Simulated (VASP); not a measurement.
# Y: single point with PBEsol

Y:

```
Y
1.0
     0.00000    2.48500    2.20544
     2.48500    0.00000    2.20544
     2.48500    2.48500    0.00000
Y
1
Direct
  0.00000 0.00000 0.00000
```

This cell differs from its parent crystal: strain -0.1125 x Voigt [0, 0, 1, 0, 0, 0].

| Quantity | Value |
| --- | --- |
| Program | VASP 6.6.1 |
| Task | single point |
| Functional | PBEsol |
| Potentials or basis | VASP PAW PBE potentials, release 64 (Y_sv) |
| Cutoff | 520 eV |
| k mesh | 16 × 16 × 16 |
| Occupations | gaussian, width 0.15 eV |
| Spin | no spin polarisation |

- Pressure: 6.1 GPa
- Band gap on the k mesh: zero (an odd number of electrons rules out a gap without spin polarisation)

Stress tensor (GPa, compression positive):
```
4.99 0.00 0.00
0.00 4.99 0.00
0.00 0.00 8.41
```

Levels at points of the mesh, in eV from the Fermi level:
```tsv
k point	band 1	band 2	band 3	band 4	band 5	band 6	band 7	band 8	band 9	band 10
(0.00, 0.00, 0.00)	-42.21	-21.74	-21.74	-21.73	-4.99	1.70	1.70	2.73	3.56	5.01
(0.50, 0.00, 0.00)	-42.07	-22.76	-21.95	-21.79	-2.23	1.08	1.30	2.51	5.82	6.70
(0.50, 0.50, 0.00)	-41.99	-22.65	-22.22	-22.22	-2.14	-1.50	4.20	6.27	6.79	6.79
(0.50, 0.00, 0.50)	-42.04	-22.70	-22.11	-21.94	-2.23	-1.02	2.47	6.02	6.19	7.28
```

It took 100 s on 1 thread of Intel Xeon 8481C (shared host), peak memory 0.28 GiB.

Caveat: the cell differs from its parent crystal (strain -0.1125 x Voigt [0, 0, 1, 0, 0, 0]); the cell stands under pressure; the PAW data sets were made with another functional, which shifts forces and pressure a little.
